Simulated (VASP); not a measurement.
# Cu (Cmcm) in VASP: notebook

The runs below take Cu through single point, with PBEsol.

Program: VASP 6.6.1. These are calculated values, not measurements. Logs are shortened: lines on timing, memory, paths and dates and some standing lists are left out, and cuts for length are marked.

## 1. The cell of the first run

Symmetry: Cmcm, No. 63, orthorhombic system. Conventional cell: a = 2.430 Å, b = 7.920 Å, c = 2.791 Å, α = 90.00°, β = 90.00°, γ = 90.00°. Within 3.2 Å of Cu (site symmetry m2m) lie 10 Cu at 2.43 to 2.79 Å.

## 2. Single point, PBEsol (strain +0.1312 x Voigt [0, 0, 1, 0, 0, 0])

The input, INCAR:

```
SYSTEM = Cu
  ALGO = Fast
  EDIFF = 1E-7
  ENCUT = 520
  GGA = PS
  ISIF = 2
  ISMEAR = 0
  LASPH = .True.
  LCHARG = .False.
  LREAL = .False.
  LWAVE = .False.
  NBANDS = 18
  NELM = 100
  PREC = Accurate
  SIGMA = 0.15
```

The input, KPOINTS:

```
k-points
0
Gamma
  26 26 24
  0 0 0
```

The input, POSCAR:

```
Cu
1.0
    1.2147975457     -3.9598457492      0.0000000000
    1.2147975457      3.9598457492      0.0000000000
    0.0000000000      0.0000000000      2.7914679604
Cu
2
Direct
    0.1338530444      0.8661469556      0.2500000000
    0.8661469556      0.1338530444      0.7500000000
```

Potentials or basis: VASP PAW PBE potentials, release 64 (Cu).

Started as:

```console
cat potpaw_PBE.64/Cu/POTCAR > POTCAR
mpirun -np 1 vasp_std > vasp.out
```

OUTCAR:

```text
SYSTEM = Cu
   EDIFF = 1E-7
   ENCUT = 520
   GGA = PS
   ISIF = 2
   ISMEAR = 0
   LASPH = .True.
   LREAL = .False.
   NELM = 100
   PREC = Accurate

 ion  position               nearest neighbor table
   1  0.134  0.866  0.250-   2 2.54   2 2.54   2 2.61   2 2.61   2 2.61   2 2.61
   2  0.866  0.134  0.750-   1 2.54   1 2.54   1 2.61   1 2.61   1 2.61   1 2.61

  LATTYP: Found a base centered orthorhombic cell.
 ALAT       =     2.4295950914
 B/A-ratio  =     3.2596754605
 C/A-ratio  =     1.1489436945

  Lattice vectors:

 A1 = (   1.2147975457,  -3.9598457492,   0.0000000000)
 A2 = (   1.2147975457,   3.9598457492,   0.0000000000)
 A3 = (   0.0000000000,   0.0000000000,   2.7914679604)

Analysis of symmetry for initial positions (statically):
=====================================================================
 Subroutine PRICEL returns:
 Original cell was already a primitive cell.

 Routine SETGRP: Setting up the symmetry group for a
 base centered orthorhombic supercell.

 Subroutine GETGRP returns: Found  8 space group operations
 (whereof  4 operations were pure point group operations)
 out of a pool of  8 trial point group operations.

The static configuration has the point symmetry C_2h.
 The point group associated with its full space group is D_2h.

Analysis of symmetry for dynamics (positions and initial velocities):
=====================================================================
 Subroutine PRICEL returns:
 Original cell was already a primitive cell.

 Routine SETGRP: Setting up the symmetry group for a
 base centered orthorhombic supercell.

 Subroutine GETGRP returns: Found  8 space group operations
 (whereof  4 operations were pure point group operations)
 out of a pool of  8 trial point group operations.

The dynamic configuration has the point symmetry C_2h.
 The point group associated with its full space group is D_2h.

 Subroutine INISYM returns: Found  8 space group operations
 (whereof  4 operations are pure point group operations),
 and found     1 'primitive' translations

----------------------------------------------------------------------------------------

                                     Primitive cell

  volume of cell :      26.8562

  direct lattice vectors                    reciprocal lattice vectors
     1.214797546 -3.959845749  0.000000000     0.411591217 -0.126267545  0.000000000
     1.214797546  3.959845749  0.000000000     0.411591217  0.126267545  0.000000000
     0.000000000  0.000000000  2.791467960     0.000000000  0.000000000  0.358234454

  length of vectors
     4.141993655  4.141993655  2.791467960     0.430523893  0.430523893  0.358234454

  position of ions in fractional coordinates (direct lattice)
     0.133853044  0.866146956  0.250000000
     0.866146956  0.133853044  0.750000000

  ion indices of the primitive-cell ions
   primitive index   ion index
                 1           1
                 2           2

----------------------------------------------------------------------------------------

 KPOINTS: k-points

Automatic generation of k-mesh.
 Grid dimensions read from file:
 generate k-points for:   26   26   24

 Generating k-lattice:

  Cartesian coordinates                     Fractional coordinates (reciprocal lattice)
     0.015830431 -0.004856444  0.000000000     0.038461538 -0.000000000  0.000000000
     0.015830431  0.004856444  0.000000000    -0.000000000  0.038461538  0.000000000
     0.000000000  0.000000000  0.014926436     0.000000000  0.000000000  0.041666667

  Length of vectors
     0.016558611  0.016558611  0.014926436

  Shift w.r.t. Gamma in fractional coordinates (k-lattice)
     0.000000000  0.000000000  0.000000000

 Subroutine IBZKPT returns following result:
 ===========================================

 Found   2379 irreducible k-points:

 Following reciprocal coordinates:
            Coordinates               Weight
  0.000000  0.000000  0.000000      1.000000
  0.038462  0.000000  0.000000      4.000000
  0.076923  0.000000  0.000000      4.000000
  0.115385 -0.000000  0.000000      4.000000
  0.153846  0.000000  0.000000      4.000000
  0.192308  0.000000  0.000000      4.000000
[... 16 lines left out ...]
  0.346154  0.038462  0.000000      4.000000
  0.384615  0.038462  0.000000      4.000000
 [... further k-points ...]
   k-points           NKPTS =   2379   k-points in BZ     NKDIM =   2379   number of bands    NBANDS=     18
   number of dos      NEDOS =    301   number of ions     NIONS =      2
   total plane-waves  NPLWV =  24576
   dimension x,y,z NGX =    32 NGY =   32 NGZ =   24
   dimension x,y,z NGXF=    64 NGYF=   64 NGZF=   48
   ions per type =               2
   NGX,Y,Z   is equivalent  to a cutoff of  12.84, 12.84, 14.29 a.u.
   NGXF,Y,Z  is equivalent  to a cutoff of  25.69, 25.69, 28.59 a.u.
 SYSTEM =  Cu
   PREC   = accura    normal or accurate (medium, high low for compatibility)
   ISTART =      0    job   : 0-new  1-cont  2-samecut
   ICHARG =      2    charge: 1-file 2-atom 10-const
   ISPIN  =      1    spin polarized calculation?
   LNONCOLLINEAR =      F non collinear calculations
   LSORBIT =      F    spin-orbit coupling
   LASPH  =      T    aspherical Exc in radial PAW
   ENCUT  =  520.0 eV  38.22 Ry    6.18 a.u.   7.70  7.70  5.19*2*pi/ulx,y,z
   NELM   =    100;   NELMIN=  2; NELMDL= -5     # of ELM steps
   EDIFF  = 0.1E-06   stopping-criterion for ELM
   LREAL  =      F    real-space projection
   EDIFFG = 0.1E-05   stopping-criterion for IOM
   NSW    =      0    number of steps for IOM
   IBRION =     -1    ionic relax: 0-MD 1-quasi-New 2-CG
   NFREE  =      0    steps in history (QN), initial steepest desc. (CG)
   ISIF   =      2    stress and relaxation
   ISYM   =      2    0-nonsym 1-usesym 2-fastsym
   POTIM  = 0.5000    time-step for ionic-motion
   TEBEG  =    0.0;   TEEND  =   0.0 temperature during run
   PSTRESS=    0.0 pullay stress
   NELECT =      22.0000    total number of electrons
   NUPDOWN=      -1.0000    fix difference up-down
   EMIN   =  10.00;   EMAX   =-10.00  energy-range for DOS
   EFERMI =   0.00;   METHOD = LEGACY
   ISMEAR =     0;   SIGMA  =   0.15  broadening in eV -4-tet -1-fermi 0-gaus
   EFERMI_NEDOS =   21; number of points for ismear=-14 and -15
   IALGO  =     68    algorithm
   IMIX   =      4    mixing-type and parameters
     AMIX     =   0.40;   BMIX     =  1.00
     AMIX_MAG =   1.60;   BMIX_MAG =  1.00
  volume/ion in A,a.u.               =      13.43        90.62
  Fermi-wavevector in a.u.,A,eV,Ry     =   1.531795  2.894674 31.924675  2.346397
  Thomas-Fermi vector in A             =   2.639091
   LORBIT       =      0    0 simple, 1 ext, 2 COOP (PROOUT), +10 PAW based schemes
   GGA     = PS    functional components
   LHFCALC =     F    Hartree Fock is set to
   AEXX    =    0.0000 exact exchange contribution
   IVDW    =     0    specifies the selected vdW correction
   LEPSILON=     F    determine dielectric tensor
   LRPA    =     F    only Hartree local field effects (RPA)
 non-spin polarized calculation
 RMM-DIIS sequential band-by-band and
 Gauss-broadening in eV      SIGMA  =   0.15
  energy-cutoff  :      520.00
  volume of cell :       26.86
 maximum number of plane-waves:       744
   NGX = 15   NGY = 15   NGZ = 11

 number of electron      22.0000024 magnetization

 Free energy of the ion-electron system (eV)
  ---------------------------------------------------
  ext. energy  EPLUGINS =         0.00000000
  ---------------------------------------------------
  free energy    TOTEN  =        -8.08195333 eV

  energy without entropy =       -8.07464791  energy(sigma->0) =       -8.07830062

 E-fermi :   5.8653     XC(G=0): -12.1395

 val. band max:        5.8646212882   @ k =   0.5000   0.1923   0.0000
 cond. band min:       5.8679697863   @ k =  -0.4615   0.1923   0.0833
 fundamental gap:      0.0033484981
 Fermi energy:         5.8653231424

 k-point     1 :       0.0000    0.0000    0.0000
  band No.  band energies     occupation
      1      -2.5414      2.00000
      2       1.6426      2.00000
      3       2.0932      2.00000
      4       2.5223      2.00000
      5       2.8306      2.00000
      6       3.8144      2.00000
[... 10 lines left out ...]
     17      25.6839      0.00000
     18      26.0777      0.00000

 k-point     2 :       0.0385    0.0000    0.0000
  band No.  band energies     occupation
      1      -2.4979      2.00000
      2       1.6614      2.00000
      3       2.1101      2.00000
      4       2.5391      2.00000
      5       2.8365      2.00000
      6       3.8082      2.00000
[... 10 lines left out ...]
     17      25.0705      0.00000
     18      25.7523      0.00000

 k-point     3 :       0.0769    0.0000    0.0000
  band No.  band energies     occupation
      1      -2.3677      2.00000
      2       1.7153      2.00000
      3       2.1609      2.00000
      4       2.5893      2.00000
      5       2.8537      2.00000
      6       3.7718      2.00000
[... 10 lines left out ...]
     17      23.6892      0.00000
     18      25.8375      0.00000

 k-point     4 :       0.1154   -0.0000    0.0000
  band No.  band energies     occupation
      1      -2.1527      2.00000
      2       1.7974      2.00000
      3       2.2448      2.00000
      4       2.6716      2.00000
      5       2.8810      2.00000
      6       3.6223      2.00000
[... 10 lines left out ...]
     17      22.4316      0.00000
     18      25.9918      0.00000

 k-point     5 :       0.1538    0.0000    0.0000
  band No.  band energies     occupation
      1      -1.8562      2.00000
      2       1.8971      2.00000
      3       2.3576      2.00000
      4       2.7814      2.00000
      5       2.9161      2.00000
      6       3.4090      2.00000
[... 10 lines left out ...]
     17      21.9396      0.00000
     18      26.2041      0.00000

 k-point     6 :       0.1923    0.0000    0.0000
  band No.  band energies     occupation
      1      -1.4831      2.00000
      2       2.0027      2.00000
      3       2.4883      2.00000
      4       2.8871      2.00000
      5       2.9559      2.00000
      6       3.2364      2.00000
[... 10 lines left out ...]
     17      21.9968      0.00000
     18      26.4216      0.00000

 k-point     7 :       0.2308   -0.0000    0.0000
  band No.  band energies     occupation
      1      -1.0415      2.00000
      2       2.1010      2.00000
      3       2.6192      2.00000
      4       2.8544      2.00000
      5       2.9961      2.00000
      6       3.2678      2.00000
[... 10 lines left out ...]
     17      22.1714      0.00000
     18      26.6667      0.00000

 k-point     8 :       0.2692    0.0000    0.0000
  band No.  band energies     occupation
      1      -0.5445      2.00000
      2       2.1704      2.00000
      3       2.7057      2.00000
      4       2.7724      2.00000
      5       3.0314      2.00000
      6       3.4505      2.00000
[... 10 lines left out ...]
     17      22.4089      0.00000
     18      26.8859      0.00000
[... 229 lines left out ...]
     17      22.1316      0.00000
     18      27.0645      0.00000

 k-point    20 :       0.2308    0.0385    0.0000
  band No.  band energies     occupation
      1      -0.6217      2.00000
      2       2.1957      2.00000
      3       2.6921      2.00000
      4       2.7820      2.00000
      5       3.0100      2.00000
      6       3.4341      2.00000
[... 10 lines left out ...]
     17      22.3618      0.00000
     18      27.2936      0.00000

 k-point    21 :       0.2692    0.0385    0.0000
  band No.  band energies     occupation
      1      -0.0948      2.00000
      2       2.2262      2.00000
      3       2.6202      2.00000
      4       2.8576      2.00000
      5       3.0339      2.00000
      6       3.4932      2.00000
[... 10 lines left out ...]
     17      22.6425      0.00000
     18      27.5666      0.00000

 k-point    22 :       0.3077    0.0385    0.0000
  band No.  band energies     occupation
      1       0.4389      2.00000
      2       2.1786      2.00000
      3       2.6306      2.00000
      4       2.9285      2.00000
      5       3.0452      2.00000
      6       3.3856      2.00000
[... 10 lines left out ...]
     17      22.9663      0.00000
     18      27.5290      0.00000

 k-point    23 :       0.3462    0.0385    0.0000
  band No.  band energies     occupation
      1       0.9282      2.00000
      2       2.0979      2.00000
      3       2.6928      2.00000
      4       3.0168      2.00000
      5       3.0459      2.00000
      6       3.2939      2.00000
[... 10 lines left out ...]
     17      23.3169      0.00000
     18      26.2317      0.00000

 k-point    24 :       0.3846    0.0385    0.0000
  band No.  band energies     occupation
      1       1.3076      2.00000
      2       2.0224      2.00000
      3       2.7740      2.00000
      4       3.0429      2.00000
      5       3.1428      2.00000
      6       3.2210      2.00000
[... 10 lines left out ...]
     17      23.6321      0.00000
     18      24.8557      0.00000

 [... further k-points ...]

------------------------ aborting loop because EDIFF is reached ----------------------------------------

  FORCE on cell =-STRESS in cart. coord.  units (eV):
  Direction    XX          YY          ZZ          XY          YZ          ZX
  --------------------------------------------------------------------------------------
  -------------------------------------------------------------------------------------
  Total       -0.6896532     -2.1361337     -3.1871828      0.0000000      0.0000000      0.0000000
  in kB      -41.1430517   -127.4366083   -190.1396686      0.0000000      0.0000000      0.0000000
  external PRESSURE =    -119.5731095 kB  Pullay stress =       0.0000000 kB

 VOLUME and BASIS-vectors are now :
 -----------------------------------------------------------------------------
  energy-cutoff  :      520.00
  volume of cell :       26.86
      direct lattice vectors                 reciprocal lattice vectors
     1.214797546 -3.959845749  0.000000000     0.411591217 -0.126267545  0.000000000
     1.214797546  3.959845749  0.000000000     0.411591217  0.126267545  0.000000000
     0.000000000  0.000000000  2.791467960     0.000000000  0.000000000  0.358234454

 POSITION                                       TOTAL-FORCE (eV/Angst)
 -----------------------------------------------------------------------------------
      1.21480      2.89977      0.69787         0.000000     -0.106302     -0.000000
      1.21480     -2.89977      2.09360         0.000000      0.106302      0.000000
 -----------------------------------------------------------------------------------
    total drift:                                0.000000      0.000000      0.000000

  FREE ENERGIE OF THE ION-ELECTRON SYSTEM (eV)
  ---------------------------------------------------
  free  energy   TOTEN  =        -8.0819533336 eV

  energy  without entropy=       -8.0746479109  energy(sigma->0) =       -8.07830062
```

Wall time 33 min (1 thread of AMD EPYC (Zen 3), shared host); peak memory 0.93 GiB.

What came out:

- Free energy: -8.0820 eV
- Pressure: -12.0 GPa
- Largest force: 0.106 eV/Å
- Band gap on the k mesh: zero (bands 11 and 12 overlap by 5.15 eV)

Forces on the atoms (eV/Å):
```
Cu   0.000 -0.106  0.000
Cu   0.000  0.106  0.000
```

Stress tensor (GPa, compression positive):
```
 -4.11   0.00   0.00
  0.00 -12.74   0.00
  0.00   0.00 -19.01
```

Levels at points of the mesh, in eV from the Fermi level:
| k point | band 7 | band 8 | band 9 | band 10 | band 11 | band 12 | band 13 | band 14 | band 15 | band 16 |
| --- | --- | --- | --- | --- | --- | --- | --- | --- | --- | --- |
| (0.00, 0.00, 0.00) | -1.93 | -1.72 | -1.68 | -1.54 | -1.28 | 0.83 | 5.14 | 10.24 | 15.43 | 19.39 |
| (0.50, 0.00, 0.00) | -2.26 | -2.18 | -2.05 | -1.52 | -0.07 | 1.69 | 3.30 | 7.26 | 13.67 | 16.17 |
| (0.50, 0.50, 0.00) | -2.25 | -2.23 | -2.23 | -1.79 | -1.44 | -1.36 | 13.20 | 14.06 | 14.38 | 15.86 |
| (0.00, 0.00, 0.50) | -2.22 | -2.22 | -1.42 | -1.42 | -0.71 | -0.71 | 7.43 | 7.43 | 8.69 | 8.69 |
| (0.50, 0.00, 0.50) | -1.66 | -1.66 | -1.23 | -1.23 | 3.32 | 3.32 | 6.69 | 6.69 | 8.89 | 8.89 |
| (0.50, 0.50, 0.50) | -1.69 | -1.69 | -1.60 | -1.60 | -1.12 | -1.12 | 2.41 | 2.41 | 17.63 | 17.63 |

Caveat: the cell differs from its parent crystal (strain +0.1312 x Voigt [0, 0, 1, 0, 0, 0]); the stress differs along the axes, from -19 to -4 GPa; the PAW data sets were made with another functional, which shifts forces and pressure a little.

[end of part 1 of 2]
